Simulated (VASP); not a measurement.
Wanted: the native input for a VASP 6.6.1 run.

- Task: relaxation of cell and atoms
- Functional: PBEsol
- Potentials or basis: VASP PAW PBE potentials, release 64 (Ni)
- Cutoff: 600 eV
- k mesh: 20 × 20 × 20
- Occupations: fermi-dirac, width 0.05 eV
- Spin: collinear spin, ferromagnetic start
- Starting moments: [1.0] μB
- Dipole correction: no
- Further INCAR settings: ALGO = Normal; EDIFF = 1e-06; IBRION = 2; EDIFFG = -0.005; NSW = 60; ISIF = 3

The structure of Ni lies in POSCAR:

```
Ni
1.0
    0.0000000000      1.7619589070      1.7619589070
    1.7619589070      0.0000000000      1.7619589070
    1.7619589070      1.7619589070      0.0000000000
Ni
1
Direct
    0.0000000000      0.0000000000      0.0000000000
```

The input as run:

INCAR

```
SYSTEM = Ni
PREC     = Accurate       ! precision mode
ENCUT    = 600            ! plane-wave cutoff, eV
EDIFF    = 1E-6           ! SCF threshold, eV
ISMEAR   = -1             ! smearing method
SIGMA    = 0.05           ! smearing width, eV
LREAL    = .FALSE.        ! projectors in reciprocal space
LASPH    = .TRUE.         ! aspherical terms in the spheres
NELM     = 150            ! most SCF steps
ALGO     = Normal         ! electronic algorithm
ISIF     = 3              ! what is computed and relaxed
LWAVE    = .FALSE.        ! write WAVECAR
LCHARG   = .FALSE.        ! write CHGCAR
ISPIN    = 2              ! spin polarisation
MAGMOM   = 1              ! initial moments
LORBIT   = 11             ! projections on sites
LMAXMIX  = 4              ! l up to which the mixer works
GGA      = PS             ! functional
IBRION   = 2              ! ionic algorithm
NSW      = 60             ! ionic steps
EDIFFG   = -0.005         ! ionic threshold
```

KPOINTS

```
regular mesh
0
G
  20 20 20
  0 0 0
```

Potentials or basis: VASP PAW PBE potentials, release 64 (Ni).

Command:

```console
$ cat potpaw_PBE.64/Ni/POTCAR > POTCAR
$ mpirun -np 1 vasp_std > vasp.out
```

Results of the run:

```
Relaxed volume                                        : 10.38 Å³/atom
Relaxed cell                                          : a = 2.449 Å, b = 2.449 Å, c = 2.449 Å, α = 60.00°, β = 60.00°, γ = 60.00°
Space group after relaxing (to 0.1 Å)                 : Fm-3m (No. 225)
Energy gained by relaxing                             : 19.5 meV/atom
Ionic steps                                           : 5
Pressure after relaxing                               : 0.0 GPa
Net moment                                            : 0.62 μB per cell
Site moments                                          : Ni +0.63 μB
Valence electrons inside the program's atomic spheres : Ni 9.40
```

Caveat: the PAW data sets were made with another functional, which shifts forces and pressure a little.

Wall time 5 min on 1 thread of Oxide Virtual Turin-like Processor, on a shared host, peak memory 0.15 GiB.
